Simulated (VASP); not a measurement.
Input of a VASP 6.6.1 run:

Contents of INCAR:

```
PREC = Accurate
ENCUT = 500
EDIFF = 1E-7
ISMEAR = 0
SIGMA = 0.1
LREAL = F
LASPH = T
NELM = 120
ALGO = Normal
ISIF = 3
LWAVE = F
LCHARG = F
GGA = CA
IBRION = 2
NSW = 100
EDIFFG = -0.005
GGA_COMPAT = F
NELMIN = 4
```

The input KPOINTS:

```
Automatic mesh
0
Gamma
  12 12 12
```

File POSCAR:

```
SnAs
1.0
    0.0000000000      2.8405000000      2.8405000000
    2.8405000000      0.0000000000      2.8405000000
    2.8405000000      2.8405000000      0.0000000000
Sn As
1 1
Direct
    0.0000000000      0.0000000000      0.0000000000
    0.5000000000      0.5000000000      0.5000000000
```

Potentials or basis: VASP PAW LDA potentials, release 64 (Sn_d, As).

The run is started by

```console
$ cat potpaw_LDA.64/Sn_d/POTCAR potpaw_LDA.64/As/POTCAR > POTCAR
$ mpirun -np 1 vasp_std > vasp.out
```

**Question.** What does it give for the relaxed cell?

**Answer.** a = 4.012 Å, b = 4.012 Å, c = 4.012 Å, α = 60.00°, β = 60.00°, γ = 60.00°.

**Question.** Predict the relaxed volume.

**Answer.** 22.83 Å³/atom.

Final structure:
```
CELL_PARAMETERS angstrom
0.00000 2.83675 2.83675
2.83675 0.00000 2.83675
2.83675 2.83675 0.00000
ATOMIC_POSITIONS crystal
Sn 0.00000 0.00000 0.00000
As 0.50000 0.50000 0.50000
```

Caveat: an odd number of electrons without spin polarisation forces a metal; a magnetic or distorted state may lie lower. Zero-point motion and thermal expansion aren't in these numbers.

The LDA cell relaxation behind this (2 atoms in its input) took 1.7 min of wall time on one MPI rank of Intel Xeon 8481C. The host was shared with other jobs, which can slow a run.
